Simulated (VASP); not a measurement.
Input of a VASP 6.6.1 run:

INCAR

```
SYSTEM = ZnSn6O16
PREC = Accurate ; ENCUT = 520
EDIFF = 1E-6 ; ISMEAR = -1
SIGMA = 0.01 ; LREAL = .FALSE.
LASPH = .TRUE. ; NELM = 120
ALGO = Normal ; ISIF = 2
LWAVE = .FALSE. ; LCHARG = .FALSE.
GGA = CA ; NBANDS = 113
NELECT = 196.0 ; GGA_COMPAT = .FALSE.
```

File KPOINTS:

```
Automatic mesh
0
Gamma
  1 1 1
  0.25 0.25 0.25
```

File POSCAR:

```
ZnSn6O16
1.0
    4.8274600300      4.8274600300      0.0000000000
   -4.8274600300      4.8274600300      0.0000000000
    0.0000000000      0.0000000000      6.4759066800
Sn Zn O
6 1 16
Direct
   -0.0006779600      0.4991734600      0.2470812600
    0.5028896400     -0.0007953100      0.2543490900
    0.0015850100     -0.0007624500     -0.0007168200
    0.0038313300      0.4991420300      0.7514898700
    0.5002674500     -0.0007396000      0.7440622500
    0.0015844500     -0.0008488000      0.4993010500
    0.5015810000      0.4992269700      0.4992929300
    0.0054677900      0.8094327400      0.2479292900
    0.5138112100      0.2910306200      0.2769159900
   -0.0048658300      0.1888457800      0.2473601000
    0.4993230700      0.7075132400      0.2762883800
    0.3051721500      0.0036075100      0.0001086500
    0.8135432500      0.5063915900     -0.0016972300
    0.1896015000      0.4917719200      0.0002758500
    0.6979900600     -0.0051246100     -0.0017007500
    0.0080292600      0.8094998200      0.7512939100
    0.5038071600      0.2909892800      0.7222493200
   -0.0022866900      0.1889262900      0.7505784000
    0.4894169600      0.7074167900      0.7215989200
    0.2947536700      0.0074667100      0.4968657700
    0.8141561400      0.5043464900      0.5012864700
    0.1890135300      0.4940724400      0.4972843100
    0.7084091000     -0.0089559600      0.5015771200
```

Potentials or basis: VASP PAW LDA potentials, release 64 (Sn_d, Zn, O).

Run with:

```sh
$ cat potpaw_LDA.64/Sn_d/POTCAR potpaw_LDA.64/Zn/POTCAR potpaw_LDA.64/O/POTCAR > POTCAR
$ mpirun -np 1 vasp_std > vasp.out
```

Q: What does it give for the largest force?

A: 0.434 eV/Å.

Forces on the atoms (eV/Å):
```
Sn   0.013  0.006 -0.027
Sn  -0.007  0.025  0.027
Sn   0.000 -0.002  0.001
Sn  -0.015 -0.003  0.027
Sn   0.007 -0.024 -0.027
Sn   0.000 -0.002 -0.002
Zn  -0.001  0.000 -0.002
O   -0.088  0.058 -0.022
O    0.107 -0.162  0.221
O    0.094 -0.052  0.026
O   -0.132  0.094  0.233
O    0.054  0.012  0.018
O    0.331  0.280 -0.025
O   -0.332 -0.278  0.024
O   -0.052 -0.013 -0.014
O   -0.093  0.052 -0.029
O    0.135 -0.096 -0.233
O    0.088 -0.058  0.021
O   -0.109  0.164 -0.220
O    0.070 -0.033  0.029
O    0.090  0.074 -0.027
O   -0.090 -0.074  0.027
O   -0.068  0.032 -0.026
```

Caveat: the cell carries a net charge on a neutralising background, which shifts energy and pressure.

The LDA single point behind this (23 atoms in its input) took 4.6 min of wall time on one MPI rank of Intel Xeon Platinum 8559C (Emerald Rapids). The host was shared with other jobs, which can slow a run.
